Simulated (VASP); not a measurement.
# Ga2HN2 in VASP: single point with PBE

Aim: the single point of Ga2HN2 with PBE.

All numbers are computed with VASP 6.6.1; they aren't measurements. Logs are shortened: lines on timing, memory, paths and dates and some standing lists are left out, and cuts for length are marked.

### Step 1. The cell of the first run

The cell holds a slab with vacuum, 5 atoms: a = 3.217 Å, b = 3.217 Å, c = 19.100 Å, α = 90.00°, β = 90.00°, γ = 120.00°.

### Step 2. Single point, PBE, collinear spin

Contents of INCAR:

```
SYSTEM = Ga2HN2
PREC = Accurate ; ENCUT = 520
EDIFF = 1E-6 ; ISMEAR = 0
SIGMA = 0.05 ; LREAL = .FALSE.
LASPH = .TRUE. ; NELM = 150
ALGO = Normal ; ISIF = 2
LWAVE = .FALSE. ; LCHARG = .TRUE.
ISPIN = 2 ; MAGMOM = 0 0 0 0 1
LORBIT = 11 ; LDIPOL = .TRUE.
IDIPOL = 3 ; DIPOL = 0.5 0.5 0.340
GGA = PE ; LELF = .TRUE.
LVHAR = .TRUE. ; LVACPOTAV = .TRUE.
NBANDS = 30
```

Contents of KPOINTS:

```
regular mesh
0
G
  9 9 1
  0 0 0
```

Contents of POSCAR:

```
Ga2HN2
1.0
    3.2165072889      0.0000000000      0.0000000000
   -1.6082536444      2.7855770236      0.0000000000
    0.0000000000      0.0000000000     19.1000974262
N Ga H
2 2 1
Direct
    0.0000000000      0.0000000000      0.2094230155
    0.3333333333      0.6666666667      0.3979088303
    0.3333333333      0.6666666667      0.2437980654
    0.6666666667      0.3333333333      0.3952208477
    0.3333333333      0.8333333333      0.4553126864
```

Potentials or basis: VASP PAW PBE potentials, release 64 (N, Ga_d, H).

Run with:

```bash
cat potpaw_PBE.64/N/POTCAR potpaw_PBE.64/Ga_d/POTCAR potpaw_PBE.64/H/POTCAR > POTCAR
mpirun -np 1 vasp_std > vasp.out
```

OUTCAR:

```text
SYSTEM = Ga2HN2
   PREC = Accurate
   ENCUT = 520
   EDIFF = 1E-6
   ISMEAR = 0
   LREAL = .FALSE.
   LASPH = .TRUE.
   NELM = 150
   ISIF = 2
   ISPIN = 2
   LORBIT = 11
   GGA = PE

 ion  position               nearest neighbor table
   1  0.000  0.000  0.209-   3 1.97   3 1.97   3 1.97
   2  0.333  0.667  0.398-   5 1.22   4 1.86   4 1.86   4 1.86
   3  0.333  0.667  0.244-   1 1.97   1 1.97   1 1.97
   4  0.667  0.333  0.395-   5 1.82   2 1.86   2 1.86   2 1.86
   5  0.333  0.833  0.455-   2 1.22   4 1.82

  LATTYP: Found a hexagonal cell.
 ALAT       =     3.2165072889
 C/A-ratio  =     5.9381483425

  Lattice vectors:

 A1 = (   3.2165072889,   0.0000000000,   0.0000000000)
 A2 = (  -1.6082536444,   2.7855770236,   0.0000000000)
 A3 = (   0.0000000000,   0.0000000000,  19.1000974262)

Analysis of symmetry for initial positions (statically):
=====================================================================
 Subroutine PRICEL returns:
 Original cell was already a primitive cell.

 Routine SETGRP: Setting up the symmetry group for a
 hexagonal supercell.

 Subroutine GETGRP returns: Found  1 space group operations
 (whereof  1 operations were pure point group operations)
 out of a pool of 24 trial point group operations.

The static configuration has the point symmetry C_1 .

Analysis of symmetry for dynamics (positions and initial velocities):
=====================================================================
 Subroutine PRICEL returns:
 Original cell was already a primitive cell.

 Routine SETGRP: Setting up the symmetry group for a
 hexagonal supercell.

 Subroutine GETGRP returns: Found  1 space group operations
 (whereof  1 operations were pure point group operations)
 out of a pool of 24 trial point group operations.

The dynamic configuration has the point symmetry C_1 .

Analysis of structural, dynamic, and magnetic symmetry:
=====================================================================
 Subroutine PRICEL returns:
 Original cell was already a primitive cell.

 Routine SETGRP: Setting up the symmetry group for a
 hexagonal supercell.

 Subroutine GETGRP returns: Found  1 space group operations
 (whereof  1 operations were pure point group operations)
 out of a pool of 24 trial point group operations.

The overall configuration has the point symmetry C_1 .

 Subroutine INISYM returns: Found  1 space group operations
 (whereof  1 operations are pure point group operations),
 and found     1 'primitive' translations

----------------------------------------------------------------------------------------

                                     Primitive cell

  volume of cell :     171.1336

  direct lattice vectors                    reciprocal lattice vectors
     3.216507289  0.000000000  0.000000000     0.310896233  0.179496024  0.000000000
    -1.608253644  2.785577024  0.000000000     0.000000000  0.358992048  0.000000000
     0.000000000  0.000000000 19.100097426     0.000000000  0.000000000  0.052355754

  length of vectors
     3.216507289  3.216507289 19.100097426     0.358992048  0.358992048  0.052355754

  position of ions in fractional coordinates (direct lattice)
     0.000000000  0.000000000  0.209423016
     0.333333333  0.666666667  0.397908830
     0.333333333  0.666666667  0.243798065
     0.666666667  0.333333333  0.395220848
     0.333333333  0.833333333  0.455312686

  ion indices of the primitive-cell ions
   primitive index   ion index
                 1           1
                 2           2
                 3           3
                 4           4
                 5           5

----------------------------------------------------------------------------------------

 KPOINTS: regular mesh

Automatic generation of k-mesh.
 Grid dimensions read from file:
 generate k-points for:    9    9    1

 Generating k-lattice:

  Cartesian coordinates                     Fractional coordinates (reciprocal lattice)
     0.034544026  0.019944003  0.000000000     0.111111111 -0.000000000  0.000000000
     0.000000000  0.039888005  0.000000000     0.000000000  0.111111111  0.000000000
     0.000000000  0.000000000  0.052355754     0.000000000  0.000000000  1.000000000

  Length of vectors
     0.039888005  0.039888005  0.052355754

  Shift w.r.t. Gamma in fractional coordinates (k-lattice)
     0.000000000  0.000000000  0.000000000

 Subroutine IBZKPT returns following result:
 ===========================================

 Found     41 irreducible k-points:

 Following reciprocal coordinates:
            Coordinates               Weight
  0.000000  0.000000  0.000000      1.000000
  0.111111  0.000000  0.000000      2.000000
  0.000000  0.111111  0.000000      2.000000
 -0.111111  0.111111  0.000000      2.000000
  0.222222  0.000000  0.000000      2.000000
  0.000000  0.222222  0.000000      2.000000
[... 16 lines left out ...]
  0.333333  0.111111  0.000000      2.000000
 -0.111111  0.444444  0.000000      2.000000
 [... further k-points ...]
   k-points           NKPTS =     41   k-points in BZ     NKDIM =     41   number of bands    NBANDS=     30
   number of dos      NEDOS =    301   number of ions     NIONS =      5
   total plane-waves  NPLWV =  82944
   dimension x,y,z NGX =    24 NGY =   24 NGZ =  144
   dimension x,y,z NGXF=    48 NGYF=   48 NGZF=  288
   ions per type =               2   2   1
   NGX,Y,Z   is equivalent  to a cutoff of  12.40, 12.40, 12.53 a.u.
   NGXF,Y,Z  is equivalent  to a cutoff of  24.81, 24.81, 25.07 a.u.
 SYSTEM =  Ga2HN2
   PREC   = accura    normal or accurate (medium, high low for compatibility)
   ISTART =      0    job   : 0-new  1-cont  2-samecut
   ICHARG =      2    charge: 1-file 2-atom 10-const
   ISPIN  =      2    spin polarized calculation?
   LNONCOLLINEAR =      F non collinear calculations
   LSORBIT =      F    spin-orbit coupling
   LASPH  =      T    aspherical Exc in radial PAW
   ENCUT  =  520.0 eV  38.22 Ry    6.18 a.u.   5.98  5.98 35.51*2*pi/ulx,y,z
   NELM   =    150;   NELMIN=  2; NELMDL= -5     # of ELM steps
   EDIFF  = 0.1E-05   stopping-criterion for ELM
   LREAL  =      F    real-space projection
   EDIFFG = 0.1E-04   stopping-criterion for IOM
   NSW    =      0    number of steps for IOM
   IBRION =     -1    ionic relax: 0-MD 1-quasi-New 2-CG
   NFREE  =      0    steps in history (QN), initial steepest desc. (CG)
   ISIF   =      2    stress and relaxation
   ISYM   =      2    0-nonsym 1-usesym 2-fastsym
   POTIM  = 0.5000    time-step for ionic-motion
   TEBEG  =    0.0;   TEEND  =   0.0 temperature during run
   PSTRESS=    0.0 pullay stress
   NELECT =      37.0000    total number of electrons
   NUPDOWN=      -1.0000    fix difference up-down
   EMIN   =  10.00;   EMAX   =-10.00  energy-range for DOS
   EFERMI =   0.00;   METHOD = LEGACY
   ISMEAR =     0;   SIGMA  =   0.05  broadening in eV -4-tet -1-fermi 0-gaus
   EFERMI_NEDOS =   21; number of points for ismear=-14 and -15
   IALGO  =     38    algorithm
   IMIX   =      4    mixing-type and parameters
     AMIX     =   0.40;   BMIX     =  1.00
     AMIX_MAG =   1.60;   BMIX_MAG =  1.00
  volume/ion in A,a.u.               =      34.23       230.97
  Fermi-wavevector in a.u.,A,eV,Ry     =   0.982570  1.856789 13.135669  0.965444
  Thomas-Fermi vector in A             =   2.113663
   LORBIT       =     11    0 simple, 1 ext, 2 COOP (PROOUT), +10 PAW based schemes
   GGA     = PE    functional components
   LHFCALC =     F    Hartree Fock is set to
   AEXX    =    0.0000 exact exchange contribution
   IVDW    =     0    specifies the selected vdW correction
   LEPSILON=     F    determine dielectric tensor
   LRPA    =     F    only Hartree local field effects (RPA)
 spin polarized calculation
 Gauss-broadening in eV      SIGMA  =   0.05
  energy-cutoff  :      520.00
  volume of cell :      171.13
 maximum number of plane-waves:      4668
   NGX = 11   NGY = 11   NGZ = 71

 dipolmoment           0.000000      0.000000      0.000028 electrons x Angstroem

 number of electron      36.9999977 magnetization       0.1880852

 dipolmoment           0.000000      0.000000     -0.140046 electrons x Angstroem

 Free energy of the ion-electron system (eV)
  ---------------------------------------------------
  ext. energy  EPLUGINS =         0.00000000
  ---------------------------------------------------
  free energy    TOTEN  =       -23.23699893 eV

  energy without entropy =      -23.23388754  energy(sigma->0) =      -23.23544323

 E-fermi :  -1.1916     XC(G=0):  -4.3225

 val. band max:       -1.2118918083   @ k =  -0.3333  -0.4444   0.0000
 cond. band min:      -1.1749972265   @ k =  -0.2222   0.3333   0.0000
 fundamental gap:      0.0368945818
 Fermi energy:        -1.1915532291

 spin component 1

 k-point     1 :       0.0000    0.0000    0.0000
  band No.  band energies     occupation
      1     -21.3295      1.00000
      2     -18.4051      1.00000
      3     -18.3663      1.00000
      4     -18.0234      1.00000
      5     -17.9770      1.00000
      6     -17.6467      1.00000
[... 781 lines left out ...]
     29       7.8794      0.00000
     30       8.1776      0.00000

 [... further k-points ...]

 spin component 2

 k-point     1 :       0.0000    0.0000    0.0000
  band No.  band energies     occupation
      1     -21.2719      1.00000
      2     -18.3988      1.00000
      3     -18.3603      1.00000
      4     -18.0129      1.00000
      5     -17.9661      1.00000
      6     -17.6172      1.00000
[... 781 lines left out ...]
     29       7.9244      0.00000
     30       8.2610      0.00000

 [... further k-points ...]
[... 5 lines left out ...]
  --------------------------------------------------------------------------------------
  -------------------------------------------------------------------------------------
  Total        2.8800804      5.8246269     -1.1737036      0.4106899     -0.3043902      0.7343310
  in kB       26.9637255     54.5309925    -10.9883810      3.8449376     -2.8497445      6.8749122
  external PRESSURE =      23.5021123 kB  Pullay stress =       0.0000000 kB

 VOLUME and BASIS-vectors are now :
 -----------------------------------------------------------------------------
  energy-cutoff  :      520.00
  volume of cell :      171.13
      direct lattice vectors                 reciprocal lattice vectors
     3.216507289  0.000000000  0.000000000     0.310896233  0.179496024  0.000000000
    -1.608253644  2.785577024  0.000000000     0.000000000  0.358992048  0.000000000
     0.000000000  0.000000000 19.100097426     0.000000000  0.000000000  0.052355754

 POSITION                                       TOTAL-FORCE (eV/Angst)
 -----------------------------------------------------------------------------------
      0.00000      0.00000      4.00000        -0.017864     -0.027229      2.741267
     -0.00000      1.85705      7.60010        -0.611776      0.443813      1.590371
     -0.00000      1.85705      4.65657         0.028689     -0.172396     -2.925422
      1.60825      0.92853      7.54876        -0.083209      0.559653     -1.439022
     -0.26804      2.32131      8.69652         0.684160     -0.803841      0.032806
 -----------------------------------------------------------------------------------
    total drift:                               -0.000025     -0.000027     -0.000159

  FREE ENERGIE OF THE ION-ELECTRON SYSTEM (eV)
  ---------------------------------------------------
  free  energy   TOTEN  =       -23.2369989271 eV

  energy  without entropy=      -23.2338875422  energy(sigma->0) =      -23.23544323

 vacuum level on the upper side and lower side of the slab         2.121         4.950

 total charge

# of ion       s       p       d       tot
------------------------------------------
    1        1.283   2.307   0.000   3.590
    2        1.297   2.501   0.000   3.797
    3        0.844   0.756  10.088  11.687
    4        0.840   0.911  10.178  11.929
    5        0.501   0.048   0.000   0.549
--------------------------------------------------
tot          4.764   6.522  20.266  31.552

 magnetization (x)

# of ion       s       p       d       tot
------------------------------------------
    1        0.000   0.016   0.000   0.016
    2        0.009   0.025   0.000   0.034
    3       -0.001  -0.000   0.001  -0.000
    4        0.005   0.019   0.005   0.029
    5        0.007   0.002   0.000   0.009
--------------------------------------------------
tot          0.021   0.062   0.007   0.089
```

It took 15 min on 1 thread of Intel Xeon 8259CL, shared host; peak memory 0.53 GiB.

What came out:

```yaml
Free_energy: -23.2370 eV
Largest_force: 2.931 eV/Å
Net_moment: 0.19 μB per cell
Site_moments: N +0.02, +0.03; Ga -0.00, +0.03; H +0.01 μB
Valence_electrons_inside_the_program's_atomic_spheres: N 3.59, 3.80; Ga 11.69, 11.93; H 0.55
```

Forces on the atoms (eV/Å):
```
N   -0.018 -0.027  2.741
N   -0.612  0.444  1.590
Ga   0.029 -0.172 -2.925
Ga  -0.083  0.560 -1.439
H    0.684 -0.804  0.033
```

Levels at points of the mesh, in eV from the Fermi level:
Spin up:
| k point | band 15 | band 16 | band 17 | band 18 | band 19 | band 20 | band 21 | band 22 | band 23 | band 24 |
| --- | --- | --- | --- | --- | --- | --- | --- | --- | --- | --- |
| (0.00, 0.00, 0.00) | -4.76 | -4.34 | -1.86 | -0.80 | -0.79 | 0.78 | 1.35 | 3.37 | 4.09 | 5.04 |
Spin down:
```csv
k point,band 15,band 16,band 17,band 18,band 19,band 20,band 21,band 22
"(0.00, 0.00, 0.00)",-4.70,-4.29,-1.72,-0.79,-0.78,0.86,1.46,3.48
```
